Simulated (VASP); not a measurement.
# NaBeH (P6_3/mmc) in VASP: single point with r2SCAN

Aim: the single point of NaBeH with r2SCAN.

All numbers are computed with VASP 6.6.1; they aren't measurements. Logs are shortened: lines on timing, memory, paths and dates and some standing lists are left out, and cuts for length are marked.

## 1. The cell of the first run

Symmetry: P6_3/mmc, No. 194, hexagonal system. Conventional cell: a = 2.679 Å, b = 2.679 Å, c = 8.919 Å, α = 90.00°, β = 90.00°, γ = 120.00°. Within 3.5 Å of Na (site symmetry -3m) lie 6 Na at 2.68 Å and 6 Be at 2.71 Å and 6 H at 2.71 Å. Within 2.1 Å of Be (site symmetry -6m2) lie 3 H at 1.55 Å. H (site symmetry -6m2) has 3 Be at 1.55 Å within 2.1 Å.

## 2. Single point, r2SCAN

Contents of POSCAR:

```
NaBeH
1.0
    2.6785422189      0.0000000000      0.0000000000
   -1.3392711095      2.3196856067      0.0000000000
    0.0000000000      0.0000000000      8.9193004054
Na Be H
2 2 2
Direct
    0.0000000000      0.0000000000      0.0000000000
    0.0000000000      0.0000000000      0.5000000000
    0.3333333333      0.6666666667      0.7500000000
    0.6666666667      0.3333333333      0.2500000000
    0.3333333333      0.6666666667      0.2500000000
    0.6666666667      0.3333333333      0.7500000000
```

Contents of INCAR.step1:

```
SYSTEM = NaBeH
  ALGO = Normal
  EDIFF = 1E-5
  ENCUT = 660
  GGA = PE
  GGA_COMPAT = .False.
  ISMEAR = -1
  LASPH = .True.
  LCHARG = .False.
  LREAL = .False.
  LWAVE = .True.
  NBANDS = 19
  NELM = 120
  PREC = Accurate
  SIGMA = 0.0392
```

Contents of INCAR.step2:

```
SYSTEM = NaBeH
  ALGO = Normal
  EDIFF = 1E-6
  ENCUT = 660
  GGA_COMPAT = .False.
  ISIF = 2
  ISMEAR = -1
  ISTART = 1
  LASPH = .True.
  LCHARG = .False.
  LMIXTAU = .True.
  LREAL = .False.
  LWAVE = .False.
  METAGGA = R2SCAN
  NBANDS = 19
  NELM = 120
  PREC = Accurate
  SIGMA = 0.0392
```

Contents of KPOINTS:

```
k-points
0
Gamma
  11 11 4
  0 0 0
```

Potentials or basis: VASP PAW PBE potentials, release 64 (Na_pv, Be, H).

Launch:

```bash
cat potpaw_PBE.64/Na_pv/POTCAR potpaw_PBE.64/Be/POTCAR potpaw_PBE.64/H/POTCAR > POTCAR
cp INCAR.step1 INCAR
mpirun -np 1 vasp_std > vasp.out
cp INCAR.step2 INCAR
mpirun -np 1 vasp_std > vasp.out
```

OUTCAR:

```text
SYSTEM = NaBeH
   EDIFF = 1E-6
   ENCUT = 660
   ISIF = 2
   ISMEAR = -1
   ISTART = 1
   LASPH = .True.
   LREAL = .False.
   METAGGA = R2SCAN
   NELM = 120
   PREC = Accurate

 ion  position               nearest neighbor table
   1  0.000  0.000  0.000-
   2  0.000  0.000  0.500-
   3  0.333  0.667  0.750-   6 1.55   6 1.55   6 1.55
   4  0.667  0.333  0.250-   5 1.55   5 1.55   5 1.55
   5  0.333  0.667  0.250-   4 1.55   4 1.55   4 1.55
   6  0.667  0.333  0.750-   3 1.55   3 1.55   3 1.55

  LATTYP: Found a hexagonal cell.
 ALAT       =     2.6785422189
 C/A-ratio  =     3.3299084638

  Lattice vectors:

 A1 = (   2.6785422189,   0.0000000000,   0.0000000000)
 A2 = (  -1.3392711095,   2.3196856067,   0.0000000000)
 A3 = (   0.0000000000,   0.0000000000,   8.9193004054)

Analysis of symmetry for initial positions (statically):
=====================================================================
 Subroutine PRICEL returns:
 Original cell was already a primitive cell.

 Routine SETGRP: Setting up the symmetry group for a
 hexagonal supercell.

 Subroutine GETGRP returns: Found 24 space group operations
 (whereof 12 operations were pure point group operations)
 out of a pool of 24 trial point group operations.

The static configuration has the point symmetry D_3d.
 The point group associated with its full space group is D_6h.

Analysis of symmetry for dynamics (positions and initial velocities):
=====================================================================
 Subroutine PRICEL returns:
 Original cell was already a primitive cell.

 Routine SETGRP: Setting up the symmetry group for a
 hexagonal supercell.

 Subroutine GETGRP returns: Found 24 space group operations
 (whereof 12 operations were pure point group operations)
 out of a pool of 24 trial point group operations.

The dynamic configuration has the point symmetry D_3d.
 The point group associated with its full space group is D_6h.

 Subroutine INISYM returns: Found 24 space group operations
 (whereof 12 operations are pure point group operations),
 and found     1 'primitive' translations

----------------------------------------------------------------------------------------

                                     Primitive cell
[... 98 lines left out ...]
   NELM   =    120;   NELMIN=  2; NELMDL=  0     # of ELM steps
   EDIFF  = 0.1E-05   stopping-criterion for ELM
   LREAL  =      F    real-space projection
   EDIFFG = 0.1E-04   stopping-criterion for IOM
   NSW    =      0    number of steps for IOM
   IBRION =     -1    ionic relax: 0-MD 1-quasi-New 2-CG
   NFREE  =      0    steps in history (QN), initial steepest desc. (CG)
   ISIF   =      2    stress and relaxation
   ISYM   =      2    0-nonsym 1-usesym 2-fastsym
   POTIM  = 0.5000    time-step for ionic-motion
   TEBEG  =    0.0;   TEEND  =   0.0 temperature during run
   PSTRESS=    0.0 pullay stress
   NELECT =      20.0000    total number of electrons
   NUPDOWN=      -1.0000    fix difference up-down
   EMIN   =  10.00;   EMAX   =-10.00  energy-range for DOS
   EFERMI =   0.00;   METHOD = LEGACY
   ISMEAR =    -1;   SIGMA  =   0.04  broadening in eV -4-tet -1-fermi 0-gaus
   EFERMI_NEDOS =   21; number of points for ismear=-14 and -15
   IALGO  =     38    algorithm
   IMIX   =      4    mixing-type and parameters
     AMIX     =   0.40;   BMIX     =  1.00
     AMIX_MAG =   1.60;   BMIX_MAG =  1.00
  volume/ion in A,a.u.               =       9.24        62.33
  Fermi-wavevector in a.u.,A,eV,Ry     =   1.165553  2.202576 18.483702  1.358514
  Thomas-Fermi vector in A             =   2.302077
   LORBIT       =      0    0 simple, 1 ext, 2 COOP (PROOUT), +10 PAW based schemes
   METAGGA = R2SCAN    functional components
   LHFCALC =     F    Hartree Fock is set to
   AEXX    =    0.0000 exact exchange contribution
   IVDW    =     0    specifies the selected vdW correction
   LEPSILON=     F    determine dielectric tensor
   LRPA    =     F    only Hartree local field effects (RPA)
 non-spin polarized calculation
  energy-cutoff  :      660.00
  volume of cell :       55.42
 maximum number of plane-waves:      2173
 NGX is ok and might be reduce to    24

 number of electron      20.0000008 magnetization

 Free energy of the ion-electron system (eV)
  ---------------------------------------------------
  ext. energy  EPLUGINS =         0.00000000
  ---------------------------------------------------
  free energy    TOTEN  =       -17.54500531 eV

  energy without entropy =      -17.53854923  energy(sigma->0) =      -17.54177727

 E-fermi :   4.8313     XC(G=0): -10.3653

 val. band max:        4.8310421761   @ k =   0.2727   0.1818   0.2500
 cond. band min:       4.8440586617   @ k =   0.1818   0.1818   0.0000
 fundamental gap:      0.0130164856
 Fermi energy:         4.8312630028

 k-point     1 :       0.0000    0.0000    0.0000
  band No.  band energies     occupation
      1     -21.4111      2.00000
      2     -21.3992      2.00000
      3     -21.2286      2.00000
      4     -21.2286      2.00000
      5     -21.2284      2.00000
      6     -21.2284      2.00000
[... 505 lines left out ...]
      6     -21.2925      2.00000
[... 11 lines left out ...]
     18      15.8537      0.00000
     19      17.2877      0.00000

 [... further k-points ...]

------------------------ aborting loop because EDIFF is reached ----------------------------------------

  FORCE on cell =-STRESS in cart. coord.  units (eV):
  Direction    XX          YY          ZZ          XY          YZ          ZX
  --------------------------------------------------------------------------------------
  -------------------------------------------------------------------------------------
  Total        6.9308724      6.9308724      6.9589128     -0.0000000     -0.0000000      0.0000000
  in kB      200.3734018    200.3734018    201.1840562     -0.0000000     -0.0000000      0.0000000
  external PRESSURE =     200.6436199 kB  Pullay stress =       0.0000000 kB

 VOLUME and BASIS-vectors are now :
 -----------------------------------------------------------------------------
  energy-cutoff  :      660.00
  volume of cell :       55.42
      direct lattice vectors                 reciprocal lattice vectors
     2.678542219  0.000000000  0.000000000     0.373337405  0.215546451  0.000000000
    -1.339271110  2.319685607  0.000000000     0.000000000  0.431092902  0.000000000
     0.000000000  0.000000000  8.919300405     0.000000000  0.000000000  0.112116417

 POSITION                                       TOTAL-FORCE (eV/Angst)
 -----------------------------------------------------------------------------------
      0.00000      0.00000      0.00000        -0.000000      0.000000     -0.000000
      0.00000      0.00000      4.45965        -0.000000      0.000000     -0.000000
     -0.00000      1.54646      6.68948        -0.000000      0.000000      0.000000
      1.33927      0.77323      2.22983         0.000000     -0.000000      0.000000
     -0.00000      1.54646      2.22983        -0.000000      0.000000     -0.000000
      1.33927      0.77323      6.68948         0.000000     -0.000000     -0.000000
 -----------------------------------------------------------------------------------
    total drift:                               -0.000000      0.000000      0.000000

  FREE ENERGIE OF THE ION-ELECTRON SYSTEM (eV)
  ---------------------------------------------------
  free  energy   TOTEN  =       -17.5450053145 eV

  energy  without entropy=      -17.5385492309  energy(sigma->0) =      -17.54177727
```

OSZICAR.step1:

```text
N       E                     dE             d eps       ncg     rms          rms(c)
DAV:   1     0.156745533369E+03    0.15675E+03   -0.11542E+04  1835   0.136E+03
DAV:   2    -0.324990137836E+01   -0.16000E+03   -0.15438E+03  1918   0.359E+02
DAV:   3    -0.127512144363E+02   -0.95013E+01   -0.94209E+01  2335   0.879E+01
DAV:   4    -0.129152463622E+02   -0.16403E+00   -0.16389E+00  2162   0.114E+01
DAV:   5    -0.129172389874E+02   -0.19926E-02   -0.19926E-02  2130   0.135E+00    0.367E+00
DAV:   6    -0.120508665389E+02    0.86637E+00   -0.11349E+00  2679   0.498E+00    0.166E+00
DAV:   7    -0.118990328914E+02    0.15183E+00   -0.53214E-01  2595   0.297E+00    0.402E-01
DAV:   8    -0.118981113658E+02    0.92153E-03   -0.28312E-02  2004   0.142E+00    0.171E-01
DAV:   9    -0.118976274144E+02    0.48395E-03   -0.19035E-03  2717   0.323E-01    0.366E-02
DAV:  10    -0.118975735031E+02    0.53911E-04   -0.15383E-04  2058   0.105E-01    0.131E-02
DAV:  11    -0.118975730984E+02    0.40467E-06   -0.62912E-06  1301   0.160E-02
   1 F= -.11897573E+02 E0= -.11894795E+02  d E =-.555615E-02
```

Run time: 3.6 min. Hardware: 1 thread of Intel Xeon 8481C, shared host; peak memory 0.24 GiB.

What came out:

- Free energy: -17.5450 eV
- Pressure: 20.1 GPa
- Band gap on the k mesh: zero (bands 10 and 11 overlap by 0.55 eV)

Stress tensor (GPa, compression positive):
```
20.04  0.00  0.00
 0.00 20.04  0.00
 0.00  0.00 20.12
```

Caveat: the cell stands under pressure; the PAW data sets were made with another functional, which shifts forces and pressure a little.
